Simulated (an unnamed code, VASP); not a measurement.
**One calculation of Ni, two programs**

POSCAR

```
Ni
1.0
   -1.4607430247      1.4607430247      1.2416315710
    1.4607430247     -1.4607430247      1.2416315710
    1.4607430247      1.4607430247     -1.2416315710
Ni
1
Direct
    0.0000000000      0.0000000000      0.0000000000
```

File INCAR.step1:

```
ALGO = Normal
EDIFF = 1E-4
ENCUT = 520
GGA = PE
ISMEAR = 0
ISPIN = 2
LASPH = T
LCHARG = F
LMAXMIX = 4
LREAL = F
LWAVE = T
MAGMOM = 0.78
NBANDS = 15
NELM = 150
PREC = Accurate
SIGMA = 0.15
```

The input INCAR.step2:

```
ALGO = Normal
EDIFF = 1E-6
ENCUT = 520
ISIF = 2
ISMEAR = 0
ISPIN = 2
ISTART = 1
LASPH = T
LCHARG = F
LMAXMIX = 4
LMIXTAU = T
LORBIT = 11
LREAL = F
LWAVE = F
MAGMOM = 0.78
METAGGA = R2SCAN
NBANDS = 15
NELM = 150
PREC = Accurate
SIGMA = 0.15
```

File KPOINTS:

```
k-points
0
Gamma
  26 26 26
```

Input for the unnamed code:

```yaml
crystal:
  lattice:
    - [-1.4607430247, 1.4607430247, 1.241631571]
    - [1.4607430247, -1.4607430247, 1.241631571]
    - [1.4607430247, 1.4607430247, -1.241631571]
  atoms:
    - { symbol: Ni, position: [0.0, 0.0, 0.0], spin: 0.78 }
basis:
  ecutwfc: 500
kpoints:
  mp_grid: { grid: [26, 26, 26] }
hamiltonian:
  xc: r2scan
scf:
  occupations: { method: gaussian, width: 0.15 }
output:
  forces: true
  stress: true
  eigenvalues: true
  populations: true
magnetization:
  spin_polarized: true
```

Alike in both runs: task single point; functional r2SCAN; k mesh 26 × 26 × 26; occupations gaussian, width 0.15 eV; collinear spin.

```csv
,VASP,unnamed code
version,VASP 6.6.1,unnamed code
potentials or method,"VASP PAW PBE potentials, release 64 (Ni)","scalar-relativistic, plane waves, PAW"
plane-wave cutoff (eV),520,500
valence electrons in the cell,10,18
```

```csv
,VASP,unnamed code,unnamed code less VASP
gap on the k mesh at the Fermi level (eV),none,none,-
pressure (GPa),0.8,0.6,-0.19
"traceless stress, the component that is largest in VASP (GPa)",0.56,0.29,-0.270
net moment per atom (μB),0.68,0.69,+0.013
size of the moment on the site where the two differ most (μB),0.69,0.76,+0.062
```

VASP's potentials were made for PBE, not for r2SCAN. Site moments also hang on the region over which each program counts them. A gap of «none» marks a metal or a gap that the smearing closes. VASP's potentials hold 10 valence electrons a cell and the unnamed code's 18, so a difference there can come from the potentials and not from the codes. The unnamed code's warnings: stability check not made.

Run times:

|  | unnamed code | VASP |
| --- | --- | --- |
| wall time | 64 s | not given |
| run on | 1 thread | 1 core |
| processor | Intel Xeon 6975P-C (Granite Rapids) | Intel Xeon 8259CL |
| launch command | `dft run input.yaml --threads 1 --pin off --max-ram 2560MiB --backend cpu --events-out ev --progress --plain --runs-dir out` | `mpirun -np 1 vasp_std > vasp.out` |

Each time is that of a single run on a shared host, so it is rough. A time includes anything else that the run computed. The unnamed code was a development build. These times show the scale of the cost.
